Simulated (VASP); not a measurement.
# N (P1) in VASP: single point with PBE

Aim: the single point of N with PBE.

All numbers are computed with VASP 6.6.1; they aren't measurements. Logs are shortened: lines on timing, memory, paths and dates and some standing lists are left out, and cuts for length are marked.

## (1) The cell of the first run

The typed cell holds 8 atoms: a = 5.449 Å, b = 5.449 Å, c = 5.449 Å, α = 90.00°, β = 90.00°, γ = 90.00°.

## (2) Single point, PBE

File INCAR:

```
PREC = Accurate
ENCUT = 520
EDIFF = 1E-6
ISMEAR = 0
SIGMA = 0.01
LREAL = False
LASPH = True
NELM = 120
ALGO = Normal
ISIF = 2
LWAVE = False
LCHARG = False
GGA = PE
NBANDS = 30
GGA_COMPAT = False
```

File KPOINTS:

```
Automatic mesh
0
Gamma
  2 2 2
```

File POSCAR:

```
N
1.0
    5.4488770000      0.0000000000      0.0000000000
    0.0000000000      5.4488770000      0.0000000000
    0.0000000000      0.0000000000      5.4488770000
N
8
Direct
    0.0519497871      0.0454297280      0.0409412802
    0.4157733786      0.9623856439      0.5429379301
    0.5574047643      0.4229686227      0.9559705605
    0.9792559091      0.5633658091      0.4028345657
    0.9115454432      0.9438271409      0.9425771586
    0.5688353765      0.0661169265      0.4711240500
    0.4667747134      0.5422196170      0.0890361445
    0.0469111342      0.4305344019      0.5442593033
```

Potentials or basis: VASP PAW PBE potentials, release 64 (N).

The run is started by

```console
$ cat potpaw_PBE.64/N/POTCAR > POTCAR
$ mpirun -np 1 vasp_std > vasp.out
```

OUTCAR:

```text
PREC = Accurate
   ENCUT = 520
   EDIFF = 1E-6
   ISMEAR = 0
   LREAL = False
   LASPH = True
   NELM = 120
   ISIF = 2
   GGA = PE

 ion  position               nearest neighbor table
   1  0.052  0.045  0.041-   5 1.09
   2  0.416  0.962  0.543-   6 1.08
   3  0.557  0.423  0.956-   7 1.09
   4  0.979  0.563  0.403-   8 1.12
   5  0.912  0.944  0.943-   1 1.09
   6  0.569  0.066  0.471-   2 1.08
   7  0.467  0.542  0.089-   3 1.09
   8  0.047  0.431  0.544-   4 1.12

  LATTYP: Found a simple cubic cell.
 ALAT       =     5.4488770000

  Lattice vectors:

 A1 = (   5.4488770000,   0.0000000000,   0.0000000000)
 A2 = (   0.0000000000,   5.4488770000,   0.0000000000)
 A3 = (   0.0000000000,   0.0000000000,   5.4488770000)

Analysis of symmetry for initial positions (statically):
=====================================================================
 Subroutine PRICEL returns:
 Original cell was already a primitive cell.

 Routine SETGRP: Setting up the symmetry group for a
 simple cubic supercell.

 Subroutine GETGRP returns: Found  1 space group operations
 (whereof  1 operations were pure point group operations)
 out of a pool of 48 trial point group operations.

The static configuration has the point symmetry C_1 .

Analysis of symmetry for dynamics (positions and initial velocities):
=====================================================================
 Subroutine PRICEL returns:
 Original cell was already a primitive cell.

 Routine SETGRP: Setting up the symmetry group for a
 simple cubic supercell.

 Subroutine GETGRP returns: Found  1 space group operations
 (whereof  1 operations were pure point group operations)
 out of a pool of 48 trial point group operations.

The dynamic configuration has the point symmetry C_1 .

 Subroutine INISYM returns: Found  1 space group operations
 (whereof  1 operations are pure point group operations),
 and found     1 'primitive' translations

----------------------------------------------------------------------------------------

                                     Primitive cell

  volume of cell :     161.7786

  direct lattice vectors                    reciprocal lattice vectors
     5.448877000  0.000000000  0.000000000     0.183524055  0.000000000  0.000000000
     0.000000000  5.448877000  0.000000000     0.000000000  0.183524055  0.000000000
     0.000000000  0.000000000  5.448877000     0.000000000  0.000000000  0.183524055

  length of vectors
     5.448877000  5.448877000  5.448877000     0.183524055  0.183524055  0.183524055

  position of ions in fractional coordinates (direct lattice)
     0.051949787  0.045429728  0.040941280
     0.415773379  0.962385644  0.542937930
     0.557404764  0.422968623  0.955970560
     0.979255909  0.563365809  0.402834566
     0.911545443  0.943827141  0.942577159
     0.568835376  0.066116927  0.471124050
     0.466774713  0.542219617  0.089036144
     0.046911134  0.430534402  0.544259303

  ion indices of the primitive-cell ions
   primitive index   ion index
                 1           1
                 2           2
                 3           3
                 4           4
                 5           5
                 6           6
                 7           7
                 8           8

----------------------------------------------------------------------------------------

 KPOINTS: Automatic mesh

Automatic generation of k-mesh.
 Grid dimensions read from file:
 generate k-points for:    2    2    2

 Generating k-lattice:

  Cartesian coordinates                     Fractional coordinates (reciprocal lattice)
     0.091762027  0.000000000  0.000000000     0.500000000  0.000000000  0.000000000
     0.000000000  0.091762027  0.000000000     0.000000000  0.500000000  0.000000000
     0.000000000  0.000000000  0.091762027     0.000000000  0.000000000  0.500000000

  Length of vectors
     0.091762027  0.091762027  0.091762027

  Shift w.r.t. Gamma in fractional coordinates (k-lattice)
     0.000000000  0.000000000  0.000000000

 Subroutine IBZKPT returns following result:
 ===========================================

 Found      8 irreducible k-points:

 Following reciprocal coordinates:
            Coordinates               Weight
  0.000000  0.000000  0.000000      1.000000
  0.500000  0.000000  0.000000      1.000000
  0.000000  0.500000  0.000000      1.000000
  0.000000  0.000000  0.500000      1.000000
  0.500000  0.500000  0.000000      1.000000
  0.000000  0.500000  0.500000      1.000000
  0.500000  0.000000  0.500000      1.000000
  0.500000  0.500000  0.500000      1.000000
   k-points           NKPTS =      8   k-points in BZ     NKDIM =      8   number of bands    NBANDS=     30
   number of dos      NEDOS =    301   number of ions     NIONS =      8
   total plane-waves  NPLWV =  74088
   dimension x,y,z NGX =    42 NGY =   42 NGZ =   42
   dimension x,y,z NGXF=    84 NGYF=   84 NGZF=   84
   ions per type =               8
   NGX,Y,Z   is equivalent  to a cutoff of  12.81, 12.81, 12.81 a.u.
   NGXF,Y,Z  is equivalent  to a cutoff of  25.63, 25.63, 25.63 a.u.
 SYSTEM =  unknown system
   PREC   = accura    normal or accurate (medium, high low for compatibility)
   ISTART =      0    job   : 0-new  1-cont  2-samecut
   ICHARG =      2    charge: 1-file 2-atom 10-const
   ISPIN  =      1    spin polarized calculation?
   LNONCOLLINEAR =      F non collinear calculations
   LSORBIT =      F    spin-orbit coupling
   LASPH  =      T    aspherical Exc in radial PAW
   ENCUT  =  520.0 eV  38.22 Ry    6.18 a.u.  10.13 10.13 10.13*2*pi/ulx,y,z
   NELM   =    120;   NELMIN=  2; NELMDL= -5     # of ELM steps
   EDIFF  = 0.1E-05   stopping-criterion for ELM
   LREAL  =      F    real-space projection
   EDIFFG = 0.1E-04   stopping-criterion for IOM
   NSW    =      0    number of steps for IOM
   IBRION =     -1    ionic relax: 0-MD 1-quasi-New 2-CG
   NFREE  =      0    steps in history (QN), initial steepest desc. (CG)
   ISIF   =      2    stress and relaxation
   ISYM   =      2    0-nonsym 1-usesym 2-fastsym
   POTIM  = 0.5000    time-step for ionic-motion
   TEBEG  =    0.0;   TEEND  =   0.0 temperature during run
   PSTRESS=    0.0 pullay stress
   NELECT =      40.0000    total number of electrons
   NUPDOWN=      -1.0000    fix difference up-down
   EMIN   =  10.00;   EMAX   =-10.00  energy-range for DOS
   EFERMI =   0.00;   METHOD = LEGACY
   ISMEAR =     0;   SIGMA  =   0.01  broadening in eV -4-tet -1-fermi 0-gaus
   EFERMI_NEDOS =   21; number of points for ismear=-14 and -15
   IALGO  =     38    algorithm
   IMIX   =      4    mixing-type and parameters
     AMIX     =   0.40;   BMIX     =  1.00
     AMIX_MAG =   1.60;   BMIX_MAG =  1.00
  volume/ion in A,a.u.               =      20.22       136.47
  Fermi-wavevector in a.u.,A,eV,Ry     =   1.027514  1.941720 14.364832  1.055785
  Thomas-Fermi vector in A             =   2.161463
   LORBIT       =      0    0 simple, 1 ext, 2 COOP (PROOUT), +10 PAW based schemes
   GGA     = PE    functional components
   LHFCALC =     F    Hartree Fock is set to
   AEXX    =    0.0000 exact exchange contribution
   IVDW    =     0    specifies the selected vdW correction
   LEPSILON=     F    determine dielectric tensor
   LRPA    =     F    only Hartree local field effects (RPA)
 non-spin polarized calculation
 Gauss-broadening in eV      SIGMA  =   0.01
  energy-cutoff  :      520.00
  volume of cell :      161.78
 maximum number of plane-waves:      4388
 NGX is ok and might be reduce to    42

 number of electron      40.0000002 magnetization

 Free energy of the ion-electron system (eV)
  ---------------------------------------------------
  ext. energy  EPLUGINS =         0.00000000
  ---------------------------------------------------
  free energy    TOTEN  =       -66.34354409 eV

  energy without entropy =      -66.34354409  energy(sigma->0) =      -66.34354409

 E-fermi :  -5.9358     XC(G=0):  -6.8351

 val. band max:       -6.0031238643   @ k =   0.0000   0.0000   0.5000
 cond. band min:       1.0610009733   @ k =   0.0000   0.0000   0.0000
 fundamental gap:      7.0641248376
 Fermi energy:        -5.9358173098

 k-point     1 :       0.0000    0.0000    0.0000
  band No.  band energies     occupation
      1     -24.7669      2.00000
      2     -24.6693      2.00000
      3     -24.6364      2.00000
      4     -24.1487      2.00000
      5      -9.8619      2.00000
      6      -9.6460      2.00000
[... 22 lines left out ...]
     29       5.4838      0.00000
     30       8.2363      0.00000

 k-point     2 :       0.5000    0.0000    0.0000
  band No.  band energies     occupation
      1     -24.7605      2.00000
      2     -24.6626      2.00000
      3     -24.6476      2.00000
      4     -24.1500      2.00000
      5      -9.7568      2.00000
      6      -9.6427      2.00000
[... 22 lines left out ...]
     29       6.0292      0.00000
     30       6.2662      0.00000

 k-point     3 :       0.0000    0.5000    0.0000
  band No.  band energies     occupation
      1     -24.7608      2.00000
      2     -24.6564      2.00000
      3     -24.6536      2.00000
      4     -24.1498      2.00000
      5      -9.8326      2.00000
      6      -9.5567      2.00000
[... 22 lines left out ...]
     29       5.9228      0.00000
     30       6.4364      0.00000

 k-point     4 :       0.0000    0.0000    0.5000
  band No.  band energies     occupation
      1     -24.7575      2.00000
      2     -24.6772      2.00000
      3     -24.6360      2.00000
      4     -24.1499      2.00000
      5      -9.7661      2.00000
      6      -9.6344      2.00000
[... 22 lines left out ...]
     29       5.9447      0.00000
     30       6.2973      0.00000

 k-point     5 :       0.5000    0.5000    0.0000
  band No.  band energies     occupation
      1     -24.7569      2.00000
      2     -24.6588      2.00000
      3     -24.6537      2.00000
      4     -24.1507      2.00000
      5      -9.8134      2.00000
      6      -9.6634      2.00000
[... 22 lines left out ...]
     29       6.4087      0.00000
     30       6.6086      0.00000

 k-point     6 :       0.0000    0.5000    0.5000
  band No.  band energies     occupation
      1     -24.7566      2.00000
      2     -24.6600      2.00000
      3     -24.6531      2.00000
      4     -24.1504      2.00000
      5      -9.8073      2.00000
      6      -9.6680      2.00000
[... 22 lines left out ...]
     29       6.1310      0.00000
     30       6.7042      0.00000

 k-point     7 :       0.5000    0.0000    0.5000
  band No.  band energies     occupation
      1     -24.7566      2.00000
      2     -24.6633      2.00000
      3     -24.6495      2.00000
      4     -24.1506      2.00000
      5      -9.7806      2.00000
      6      -9.6264      2.00000
[... 22 lines left out ...]
     29       6.4048      0.00000
     30       6.6456      0.00000

 k-point     8 :       0.5000    0.5000    0.5000
  band No.  band energies     occupation
      1     -24.7558      2.00000
      2     -24.6583      2.00000
      3     -24.6535      2.00000
      4     -24.1501      2.00000
      5      -9.8981      2.00000
      6      -9.7297      2.00000
[... 22 lines left out ...]
     29       6.7210      0.00000
     30       6.9231      0.00000

------------------------ aborting loop because EDIFF is reached ----------------------------------------

  FORCE on cell =-STRESS in cart. coord.  units (eV):
  Direction    XX          YY          ZZ          XY          YZ          ZX
  --------------------------------------------------------------------------------------
  -------------------------------------------------------------------------------------
  Total        7.4044398      4.5808542      3.9008903      3.3698287      2.0741087     -1.3652572
  in kB       73.3300148     45.3665797     38.6325441     33.3731645     20.5409768    -13.5208517
  external PRESSURE =      52.4430462 kB  Pullay stress =       0.0000000 kB

 VOLUME and BASIS-vectors are now :
 -----------------------------------------------------------------------------
  energy-cutoff  :      520.00
  volume of cell :      161.78
      direct lattice vectors                 reciprocal lattice vectors
     5.448877000  0.000000000  0.000000000     0.183524055  0.000000000  0.000000000
     0.000000000  5.448877000  0.000000000     0.000000000  0.183524055  0.000000000
     0.000000000  0.000000000  5.448877000     0.000000000  0.000000000  0.183524055

 POSITION                                       TOTAL-FORCE (eV/Angst)
 -----------------------------------------------------------------------------------
      0.28307      0.24754      0.22308         3.134881      2.256375      2.166438
      2.26550      5.24392      2.95840        -4.136568     -2.848349      1.969092
      3.03723      2.30470      5.20897         1.503861     -1.980775     -2.276390
      5.33585      3.06971      2.19500         0.325297     -0.727335      0.810086
      4.96690      5.14280      5.13599        -3.082244     -2.268412     -2.182977
      3.09951      0.36026      2.56710         4.144801      2.788549     -1.983845
      2.54340      2.95449      0.48515        -1.527237      2.036815      2.209753
      0.25561      2.34593      2.96560        -0.362792      0.743132     -0.712157
 -----------------------------------------------------------------------------------
    total drift:                                0.000379      0.000280     -0.000007

  FREE ENERGIE OF THE ION-ELECTRON SYSTEM (eV)
  ---------------------------------------------------
  free  energy   TOTEN  =       -66.3435440884 eV

  energy  without entropy=      -66.3435440884  energy(sigma->0) =      -66.34354409
```

Wall time 28 s (1 thread of Intel Xeon 8481C, shared host); peak memory 0.25 GiB.

What came out:

```yaml
Free_energy: -66.3435 eV
Pressure: 5.2 GPa
Largest_force: 5.395 eV/Å
Band_gap_on_the_k_mesh: 7.06 eV (least direct gap 7.10 eV)
```

Forces in eV/Å, atoms in the order of the input:
```
N    3.135  2.256  2.166
N   -4.137 -2.848  1.969
N    1.504 -1.981 -2.276
N    0.325 -0.727  0.810
N   -3.082 -2.268 -2.183
N    4.145  2.789 -1.984
N   -1.527  2.037  2.210
N   -0.363  0.743 -0.712
```

Caveat: the k points lie up to 0.58 Å⁻¹ apart; the standard files for N, O and F lose accuracy on very short bonds; this functional lacks dispersion, which holds the molecules together, so the pressure and a relaxed volume are unreliable; forces of over 1 eV/Å act on the atoms, so gaps and moduli don't describe the material at rest. A k mesh can miss the band edges.
